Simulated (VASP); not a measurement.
# K (Im-3m) in VASP: notebook

K is run at these levels: PBEsol; tasks: single point, relaxation of cell and atoms.

Program: VASP 6.6.1. These are calculated values, not measurements. Logs are shortened: lines on timing, memory, paths and dates and some standing lists are left out, and cuts for length are marked.

**1. The cell of the first run**

Symmetry: Im-3m, No. 229, cubic system. Conventional cell: a = 5.355 Å, b = 5.355 Å, c = 5.355 Å, α = 90.00°, β = 90.00°, γ = 90.00°.

**2. Single point, PBEsol (Rb replaced by K, lengths x 0.954, strained)**

Contents of INCAR:

```
SYSTEM = K
PREC = Accurate
ENCUT = 520
EDIFF = 1E-6
ISMEAR = 0
SIGMA = 0.1
LREAL = .FALSE.
LASPH = .TRUE.
NELM = 60
ALGO = Normal
ISIF = 2
LWAVE = .FALSE.
LCHARG = .FALSE.
GGA = PS
NBANDS = 10
```

Contents of KPOINTS:

```
regular mesh
0
G
  12 12 12
  0 0 0
```

Contents of POSCAR:

```
K
1.0
   -2.6774289014      2.6774289014      2.6774289014
    2.6774289014     -2.6774289014      2.6774289014
    2.6774289014      2.6774289014     -2.6774289014
K
1
Direct
    0.0000000000      0.0000000000      0.0000000000
```

Potentials or basis: VASP PAW PBE potentials, release 64 (K_sv).

On the command line:

```sh
> cat potpaw_PBE.64/K_sv/POTCAR > POTCAR
> mpirun -np 1 vasp_std > vasp.out
```

OUTCAR:

```text
SYSTEM = K
   PREC = Accurate
   ENCUT = 520
   EDIFF = 1E-6
   ISMEAR = 0
   LREAL = .FALSE.
   LASPH = .TRUE.
   NELM = 60
   ISIF = 2
   GGA = PS

 ion  position               nearest neighbor table
   1  0.000  0.000  0.000-

  LATTYP: Found a body centered cubic cell.
 ALAT       =     5.3548578028

  Lattice vectors:

 A1 = (  -2.6774289014,   2.6774289014,   2.6774289014)
 A2 = (   2.6774289014,  -2.6774289014,   2.6774289014)
 A3 = (   2.6774289014,   2.6774289014,  -2.6774289014)

Analysis of symmetry for initial positions (statically):
=====================================================================
 Subroutine PRICEL returns:
 Original cell was already a primitive cell.

 Routine SETGRP: Setting up the symmetry group for a
 body centered cubic supercell.

 Subroutine GETGRP returns: Found 48 space group operations
 (whereof 48 operations were pure point group operations)
 out of a pool of 48 trial point group operations.

The static configuration has the point symmetry O_h .

Analysis of symmetry for dynamics (positions and initial velocities):
=====================================================================
 Subroutine PRICEL returns:
 Original cell was already a primitive cell.

 Routine SETGRP: Setting up the symmetry group for a
 body centered cubic supercell.

 Subroutine GETGRP returns: Found 48 space group operations
 (whereof 48 operations were pure point group operations)
 out of a pool of 48 trial point group operations.

The dynamic configuration has the point symmetry O_h .

 Subroutine INISYM returns: Found 48 space group operations
 (whereof 48 operations are pure point group operations),
 and found     1 'primitive' translations

----------------------------------------------------------------------------------------

                                     Primitive cell

  volume of cell :      76.7739

  direct lattice vectors                    reciprocal lattice vectors
    -2.677428901  2.677428901  2.677428901     0.000000000  0.186746322  0.186746322
     2.677428901 -2.677428901  2.677428901     0.186746322  0.000000000  0.186746322
     2.677428901  2.677428901 -2.677428901     0.186746322  0.186746322  0.000000000

  length of vectors
     4.637442891  4.637442891  4.637442891     0.264099181  0.264099181  0.264099181

  position of ions in fractional coordinates (direct lattice)
     0.000000000  0.000000000  0.000000000

  ion indices of the primitive-cell ions
   primitive index   ion index
                 1           1

----------------------------------------------------------------------------------------

 KPOINTS: regular mesh

Automatic generation of k-mesh.
 Grid dimensions read from file:
 generate k-points for:   12   12   12

 Generating k-lattice:

  Cartesian coordinates                     Fractional coordinates (reciprocal lattice)
     0.000000000  0.015562194  0.015562194     0.083333333  0.000000000  0.000000000
     0.015562194  0.000000000  0.015562194     0.000000000  0.083333333  0.000000000
     0.015562194  0.015562194  0.000000000     0.000000000  0.000000000  0.083333333

  Length of vectors
     0.022008265  0.022008265  0.022008265

  Shift w.r.t. Gamma in fractional coordinates (k-lattice)
     0.000000000  0.000000000  0.000000000

 Subroutine IBZKPT returns following result:
 ===========================================

 Found     72 irreducible k-points:

 Following reciprocal coordinates:
            Coordinates               Weight
  0.000000  0.000000  0.000000      1.000000
  0.083333  0.000000  0.000000     12.000000
  0.166667  0.000000  0.000000     12.000000
  0.250000  0.000000  0.000000     12.000000
  0.333333  0.000000  0.000000     12.000000
  0.416667  0.000000  0.000000     12.000000
[... 16 lines left out ...]
  0.333333  0.083333  0.083333     24.000000
  0.416667  0.083333  0.083333     12.000000
 [... further k-points ...]
   k-points           NKPTS =     72   k-points in BZ     NKDIM =     72   number of bands    NBANDS=     10
   number of dos      NEDOS =    301   number of ions     NIONS =      1
   total plane-waves  NPLWV =  46656
   dimension x,y,z NGX =    36 NGY =   36 NGZ =   36
   dimension x,y,z NGXF=    72 NGYF=   72 NGZF=   72
   ions per type =               1
   NGX,Y,Z   is equivalent  to a cutoff of  12.91, 12.91, 12.91 a.u.
   NGXF,Y,Z  is equivalent  to a cutoff of  25.81, 25.81, 25.81 a.u.
 SYSTEM =  K
   PREC   = accura    normal or accurate (medium, high low for compatibility)
   ISTART =      0    job   : 0-new  1-cont  2-samecut
   ICHARG =      2    charge: 1-file 2-atom 10-const
   ISPIN  =      1    spin polarized calculation?
   LNONCOLLINEAR =      F non collinear calculations
   LSORBIT =      F    spin-orbit coupling
   LASPH  =      T    aspherical Exc in radial PAW
   ENCUT  =  520.0 eV  38.22 Ry    6.18 a.u.   8.62  8.62  8.62*2*pi/ulx,y,z
   NELM   =     60;   NELMIN=  2; NELMDL= -5     # of ELM steps
   EDIFF  = 0.1E-05   stopping-criterion for ELM
   LREAL  =      F    real-space projection
   EDIFFG = 0.1E-04   stopping-criterion for IOM
   NSW    =      0    number of steps for IOM
   IBRION =     -1    ionic relax: 0-MD 1-quasi-New 2-CG
   NFREE  =      0    steps in history (QN), initial steepest desc. (CG)
   ISIF   =      2    stress and relaxation
   ISYM   =      2    0-nonsym 1-usesym 2-fastsym
   POTIM  = 0.5000    time-step for ionic-motion
   TEBEG  =    0.0;   TEEND  =   0.0 temperature during run
   PSTRESS=    0.0 pullay stress
   NELECT =       9.0000    total number of electrons
   NUPDOWN=      -1.0000    fix difference up-down
   EMIN   =  10.00;   EMAX   =-10.00  energy-range for DOS
   EFERMI =   0.00;   METHOD = LEGACY
   ISMEAR =     0;   SIGMA  =   0.10  broadening in eV -4-tet -1-fermi 0-gaus
   EFERMI_NEDOS =   21; number of points for ismear=-14 and -15
   IALGO  =     38    algorithm
   IMIX   =      4    mixing-type and parameters
     AMIX     =   0.40;   BMIX     =  1.00
     AMIX_MAG =   1.60;   BMIX_MAG =  1.00
  volume/ion in A,a.u.               =      76.77       518.10
  Fermi-wavevector in a.u.,A,eV,Ry     =   0.801219  1.514084  8.734278  0.641951
  Thomas-Fermi vector in A             =   1.908664
   LORBIT       =      0    0 simple, 1 ext, 2 COOP (PROOUT), +10 PAW based schemes
   GGA     = PS    functional components
   LHFCALC =     F    Hartree Fock is set to
   AEXX    =    0.0000 exact exchange contribution
   IVDW    =     0    specifies the selected vdW correction
   LEPSILON=     F    determine dielectric tensor
   LRPA    =     F    only Hartree local field effects (RPA)
 non-spin polarized calculation
 Gauss-broadening in eV      SIGMA  =   0.10
  energy-cutoff  :      520.00
  volume of cell :       76.77
 maximum number of plane-waves:      2112
   NGX = 17   NGY = 17   NGZ = 17

 number of electron       9.0000000 magnetization

 Free energy of the ion-electron system (eV)
  ---------------------------------------------------
  ext. energy  EPLUGINS =         0.00000000
  ---------------------------------------------------
  free energy    TOTEN  =        -1.12960087 eV

  energy without entropy =       -1.12462879  energy(sigma->0) =       -1.12711483

 E-fermi :  -0.2681     XC(G=0):  -5.5909

 val. band max:       -0.2898452781   @ k =   0.2500   0.2500   0.0000
 cond. band min:      -0.2248905215   @ k =   0.3333   0.1667   0.0000
 fundamental gap:      0.0649547567
 Fermi energy:        -0.2681148337

 k-point     1 :       0.0000    0.0000    0.0000
  band No.  band energies     occupation
      1     -32.2787      2.00000
      2     -15.7910      2.00000
      3     -15.7910      2.00000
      4     -15.7910      2.00000
      5      -2.3532      2.00000
      6       3.9973      0.00000
      7       3.9973      0.00000
      8       3.9973      0.00000
      9       4.8909      0.00000
     10       4.8909      0.00000

 k-point     2 :       0.0833    0.0000    0.0000
  band No.  band energies     occupation
      1     -32.2784      2.00000
      2     -15.7950      2.00000
      3     -15.7924      2.00000
      4     -15.7910      2.00000
      5      -2.2697      2.00000
      6       3.8670      0.00000
      7       3.8857      0.00000
      8       4.0622      0.00000
      9       4.7351      0.00000
     10       4.8670      0.00000

 k-point     3 :       0.1667    0.0000    0.0000
  band No.  band energies     occupation
      1     -32.2778      2.00000
      2     -15.8059      2.00000
      3     -15.7960      2.00000
      4     -15.7910      2.00000
      5      -2.0228      2.00000
      6       3.3674      0.00000
      7       3.6255      0.00000
      8       4.2551      0.00000
      9       4.6484      0.00000
     10       4.8286      0.00000

 k-point     4 :       0.2500    0.0000    0.0000
  band No.  band energies     occupation
      1     -32.2770      2.00000
      2     -15.8206      2.00000
      3     -15.8010      2.00000
      4     -15.7910      2.00000
      5      -1.6227      2.00000
      6       2.6472      0.00000
      7       3.3379      0.00000
      8       4.5700      0.00000
      9       4.7070      0.00000
     10       4.8361      0.00000

 k-point     5 :       0.3333    0.0000    0.0000
  band No.  band energies     occupation
      1     -32.2761      2.00000
      2     -15.8352      2.00000
      3     -15.8061      2.00000
      4     -15.7909      2.00000
      5      -1.0868      2.00000
      6       1.8716      0.00000
      7       3.0988      0.00000
      8       4.7132      0.00000
      9       4.9328      0.00000
     10       4.9971      0.00000

 k-point     6 :       0.4167    0.0000    0.0000
  band No.  band energies     occupation
      1     -32.2755      2.00000
      2     -15.8459      2.00000
      3     -15.8097      2.00000
      4     -15.7909      2.00000
      5      -0.4406      1.98526
      6       1.0854      0.00000
      7       2.9449      0.00000
      8       4.5983      0.00000
      9       5.1394      0.00000
     10       5.5191      0.00000
[... 183 lines left out ...]
 k-point    21 :       0.1667    0.0833    0.0833
  band No.  band energies     occupation
      1     -32.2767      2.00000
      2     -15.8252      2.00000
      3     -15.7993      2.00000
      4     -15.7942      2.00000
      5      -1.4656      2.00000
      6       2.6219      0.00000
      7       2.9243      0.00000
      8       4.5088      0.00000
      9       4.8682      0.00000
     10       4.9974      0.00000

 k-point    22 :       0.2500    0.0833    0.0833
  band No.  band energies     occupation
      1     -32.2760      2.00000
      2     -15.8358      2.00000
      3     -15.8059      2.00000
      4     -15.7944      2.00000
      5      -0.9353      2.00000
      6       1.9231      0.00000
      7       2.6909      0.00000
      8       4.5047      0.00000
      9       5.0134      0.00000
     10       5.1421      0.00000

 k-point    23 :       0.3333    0.0833    0.0833
  band No.  band energies     occupation
      1     -32.2754      2.00000
      2     -15.8431      2.00000
      3     -15.8112      2.00000
      4     -15.7946      2.00000
      5      -0.2950      1.29597
      6       1.1825      0.00000
      7       2.5473      0.00000
      8       4.3093      0.00000
      9       5.2369      0.00000
     10       5.3098      0.00000

 k-point    24 :       0.4167    0.0833    0.0833
  band No.  band energies     occupation
      1     -32.2752      2.00000
      2     -15.8456      2.00000
      3     -15.8132      2.00000
      4     -15.7946      2.00000
      5       0.3589      0.00000
      6       0.4950      0.00000
      7       2.4990      0.00000
      8       4.2089      0.00000
      9       5.3540      0.00000
     10       5.4287      0.00000

 [... further k-points ...]

------------------------ aborting loop because EDIFF is reached ----------------------------------------

  FORCE on cell =-STRESS in cart. coord.  units (eV):
  Direction    XX          YY          ZZ          XY          YZ          ZX
  --------------------------------------------------------------------------------------
  -------------------------------------------------------------------------------------
  Total       -0.1251402     -0.1251402     -0.1251402     -0.0000000      0.0000000     -0.0000000
  in kB       -2.6115210     -2.6115210     -2.6115210     -0.0000000      0.0000000     -0.0000000
  external PRESSURE =      -2.6115210 kB  Pullay stress =       0.0000000 kB

 VOLUME and BASIS-vectors are now :
 -----------------------------------------------------------------------------
  energy-cutoff  :      520.00
  volume of cell :       76.77
      direct lattice vectors                 reciprocal lattice vectors
    -2.677428901  2.677428901  2.677428901     0.000000000  0.186746322  0.186746322
     2.677428901 -2.677428901  2.677428901     0.186746322  0.000000000  0.186746322
     2.677428901  2.677428901 -2.677428901     0.186746322  0.186746322  0.000000000

 POSITION                                       TOTAL-FORCE (eV/Angst)
 -----------------------------------------------------------------------------------
      0.00000      0.00000      0.00000        -0.000000     -0.000000      0.000000
 -----------------------------------------------------------------------------------
    total drift:                               -0.000000      0.000000      0.000000

  FREE ENERGIE OF THE ION-ELECTRON SYSTEM (eV)
  ---------------------------------------------------
  free  energy   TOTEN  =        -1.1296008739 eV

  energy  without entropy=       -1.1246287934  energy(sigma->0) =       -1.12711483
```

It took 64 s on 1 thread of Intel Xeon 8259CL, shared host; peak memory 0.22 GiB.

Results:

| Quantity | Value |
| --- | --- |
| Free energy | -1.1296 eV |
| Pressure | -0.3 GPa |
| Band gap on the k mesh | zero (an odd number of electrons rules out a gap without spin polarisation) |

Levels at points of the mesh, in eV from the Fermi level:
```tsv
k point	band 1	band 2	band 3	band 4	band 5	band 6	band 7	band 8	band 9
(0.00, 0.00, 0.00)	-32.01	-15.52	-15.52	-15.52	-2.09	4.27	4.27	4.27	5.16
(0.50, 0.00, 0.00)	-32.01	-15.58	-15.54	-15.52	0.46	0.68	3.16	4.79	5.68
(0.50, 0.50, 0.50)	-32.00	-15.57	-15.57	-15.57	1.71	1.71	3.37	3.37	3.37
```

Caveat: the cell differs from its parent crystal (Rb replaced by K, lengths x 0.954, strained); the PAW data sets were made with another functional, which shifts forces and pressure a little.

**3. Relaxation of cell and atoms, PBEsol**

This run uses another cell than the first one, of 72.78 Å³/atom.

Contents of INCAR:

```
SYSTEM = K
PREC = Accurate
ENCUT = 600
EDIFF = 1E-6
ISMEAR = 0
SIGMA = 0.1
LREAL = .False.
LASPH = .True.
NELM = 60
ALGO = Fast
ISIF = 3
LWAVE = .False.
LCHARG = .False.
GGA = PS
IBRION = 2
NSW = 80
EDIFFG = -0.01
```

Contents of KPOINTS:

```
Automatic mesh
0
Gamma
  12 12 12
  0 0 0
```

Contents of POSCAR:

```
K
1.0
   -2.6301727157      2.6301727157      2.6301727157
    2.6301727157     -2.6301727157      2.6301727157
    2.6301727157      2.6301727157     -2.6301727157
K
1
Direct
    0.0000000000      0.0000000000      0.0000000000
```

Potentials or basis: VASP PAW PBE potentials, release 64 (K_sv).

On the command line:

```sh
> cat potpaw_PBE.64/K_sv/POTCAR > POTCAR
> mpirun -np 1 vasp_std > vasp.out
```

It took 4.7 min on 1 thread of Intel Xeon 8259CL, shared host; peak memory 0.24 GiB.

Results (log left out):

```
Free energy                           : -1.1344 eV
Relaxed volume                        : 70.46 Å³/atom
Relaxed cell                          : a = 4.507 Å, b = 4.507 Å, c = 4.507 Å, α = 109.47°, β = 109.47°, γ = 109.47°
Space group after relaxing (to 0.1 Å) : Im-3m (No. 229)
Energy gained by relaxing             : 0.5 meV/atom
Ionic steps                           : 6
Pressure after relaxing               : 0.0 GPa
Band gap on the k mesh                : zero (an odd number of electrons rules out a gap without spin polarisation)
```

The path:
```tsv
step	energy change (eV)	largest force (eV/Å)	pressure (GPa)	volume (Å³)
1	0.0000	0.0000	-0.09	72.78
2	-0.0002	0.0000	-0.04	72.34
3	-0.0003	0.0000	-0.06	72.22
4	-0.0004	0.0000	-0.04	71.96
5	-0.0005	0.0000	-0.03	71.46
6	-0.0005	0.0000	0.02	70.46
```

Final structure:
```
CELL_PARAMETERS angstrom
-2.60190 2.60190 2.60190
2.60190 -2.60190 2.60190
2.60190 2.60190 -2.60190
ATOMIC_POSITIONS crystal
K 0.00000 0.00000 0.00000
```

Levels at points of the mesh, in eV from the Fermi level:
| k point | band 2 | band 3 | band 4 | band 5 | band 6 | band 7 |
| --- | --- | --- | --- | --- | --- | --- |
| (0.00, 0.00, 0.00) | -15.46 | -15.46 | -15.46 | -2.21 | 4.35 | 4.35 |
| (0.50, 0.00, 0.00) | -15.54 | -15.49 | -15.46 | 0.46 | 0.72 | 3.19 |
| (0.50, 0.50, 0.50) | -15.52 | -15.52 | -15.52 | 1.67 | 1.67 | 3.60 |

Caveat: the PAW data sets were made with another functional, which shifts forces and pressure a little.
